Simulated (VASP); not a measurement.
MgSe: G0W0 quasiparticle levels with PBE

The system is MgSe.

```
Mg Se
1.0
     0.00000    2.97354    3.09248
     2.97354    0.00000    3.09248
     2.97354    2.97354    0.00000
Mg Se
1 1
Direct
  0.00000 0.00000 0.00000
  0.25000 0.25000 0.25000
```

```yaml
Program: VASP 6.6.1
Task: G0W0 quasiparticle levels
Functional: PBE
Potentials_or_basis: VASP PAW PBE potentials, release 64 (Mg_GW, Se_GW)
Cutoff: 500 eV
k_mesh: 4 × 4 × 4
Occupations: gaussian, width 0.01 eV
Spin: no spin polarisation
Dipole_correction: no
GW_scheme: G0W0
GW_iterations: 1
Cutoff_of_the_response_function: 150
Frequency_points: 96
Empty_bands: 228
Further_INCAR_settings: ALGO = EVGW0; EDIFF = 1e-08; NBANDS = 232
```

| Quantity | Value |
| --- | --- |
| Quasiparticle gap | 3.92 eV |
| Least direct quasiparticle gap | 3.92 eV |
| Band gap of the starting levels on the mesh | 2.41 eV |
| Least direct gap of the starting levels on the mesh | 2.41 eV |

It took 3.9 min on 1 thread of Intel(R) Xeon(R) 6975P-C (Granite Rapids), with other jobs on the host, peak memory 0.8 GiB.

Caveat: the k points lie up to 0.45 Å⁻¹ apart; bands, screening cutoff and mesh are small and nothing is extrapolated, so the quasiparticle values aren't converged; the structure was generated, so it needn't be the stable form of MgSe.
